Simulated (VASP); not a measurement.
# Sm2ZnTe3: single point with PBE

Crystal: Sm2ZnTe3.

```
Sm Zn Te
1.0
     6.95072    0.00000    0.00000
    -3.47536    6.01950    0.00000
     0.00000    0.00000    4.03273
Sm Zn Te
2 1 3
Direct
  0.33333 0.66667 0.50000
  0.66667 0.33333 0.50000
  0.00000 0.00000 0.50000
  0.00000 0.50000 0.00000
  0.50000 0.00000 0.00000
  0.50000 0.50000 0.00000
```

The cell was generated, and may not be a known phase.

| Item | Value |
| --- | --- |
| Program | VASP 6.6.1 |
| Task | single point |
| Functional | PBE |
| Potentials or basis | VASP PAW PBE potentials, release 64 (Sm_3, Zn, Te), 4f in core |
| Cutoff | 500 eV |
| k mesh | 3 × 3 × 4 |
| Occupations | gaussian, width 0.1 eV |
| Spin | no spin polarisation |
| Dipole correction | no |
| Further INCAR settings | ALGO = Normal; EDIFF = 1e-06; NBANDS = 35 |

```yaml
Pressure: 18.9 GPa
Band_gap_on_the_k_mesh: zero (bands 26 and 27 overlap by 0.31 eV)
```

Stress tensor (GPa, compression positive):
```
17.82  0.00  0.00
 0.00 17.82  0.00
 0.00  0.00 20.97
```

Levels at points of the mesh, in eV from the Fermi level:
```tsv
k point	band 23	band 24	band 25	band 26	band 27	band 28	band 29	band 30
(0.00, 0.00, 0.00)	-1.46	-0.72	-0.55	-0.55	-0.17	1.12	1.12	1.44
(0.00, 0.00, 0.50)	-1.47	-0.75	-0.75	-0.20	-0.20	0.42	1.05	2.51
```

Wall time 48 s on 1 thread of AMD EPYC 7R13 Processor (Zen 3), with other jobs on the host, peak memory 0.26 GiB.

Caveat: the k points lie up to 0.39 Å⁻¹ apart; spin-orbit coupling is left out, which moves the levels of the heavy elements; the 4f electrons are frozen in the core, so they carry no moment and show no levels. Spin polarisation is off, so any magnetic state and its effect on volume and gap are missing.
